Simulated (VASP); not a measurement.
A run of VASP 6.6.1 is set up as follows.

Contents of INCAR:

```
ALGO     = Normal         # electronic algorithm
EDIFF    = 1E-6           # SCF threshold, eV
ENCUT    = 500            # plane-wave cutoff, eV
GGA      = PS             # functional
GGA_COMPAT= False        
ISIF     = 2              # what is computed and relaxed
ISMEAR   = 0              # smearing method
LASPH    = True           # aspherical terms in the spheres
LCHARG   = True           # write CHGCAR
LELF     = True           # ELF
LREAL    = False          # projectors in reciprocal space
LVHAR    = True         
LWAVE    = False          # write WAVECAR
NBANDS   = 26             # bands
NELM     = 120            # most SCF steps
PREC     = Accurate       # precision mode
SIGMA    = 0.05           # smearing width, eV
```

File KPOINTS:

```
k-points
0
Gamma
  12 12 12
```

File POSCAR:

```
Ga2AsP
1.0
    1.9651094380      1.1345564630      6.7381281161
   -1.9651094380      1.1345564630      6.7381281161
    0.0000000000     -2.2691129261      6.7381281161
Ga P As
2 1 1
Direct
    0.9975557000      0.9975557000      0.9975557000
    0.5024910400      0.5024910400      0.5024910400
    0.6250197800      0.6250197800      0.6250197800
    0.1249334700      0.1249334700      0.1249334700
```

Potentials or basis: VASP PAW PBE potentials, release 64 (Ga_d, P, As).

Launch:

```sh
$ cat potpaw_PBE.64/Ga_d/POTCAR potpaw_PBE.64/P/POTCAR potpaw_PBE.64/As/POTCAR > POTCAR
$ mpirun -np 1 vasp_std > vasp.out
```

(1) What does it give for the band gap on the k mesh?

(2) Estimate the pressure.

(3) Estimate the largest force.

Results:

(1) 0.48 eV.

(2) -3.4 GPa.

(3) 0.293 eV/Å.

Caveat: the cell differs from its parent crystal (strain +0.000 along x and y, +0.050 along z); the stress differs along the axes, from -8 to -1 GPa; semilocal functionals underestimate gaps, and a narrow one can read as zero; the PAW data sets were made with another functional, which shifts forces and pressure a little.

Time and hardware: the PBEsol single point behind this (4 atoms in its input) needed 31 min (wall time) on one MPI rank of virtual AMD Turin. The host was shared with other jobs, which can slow a run.
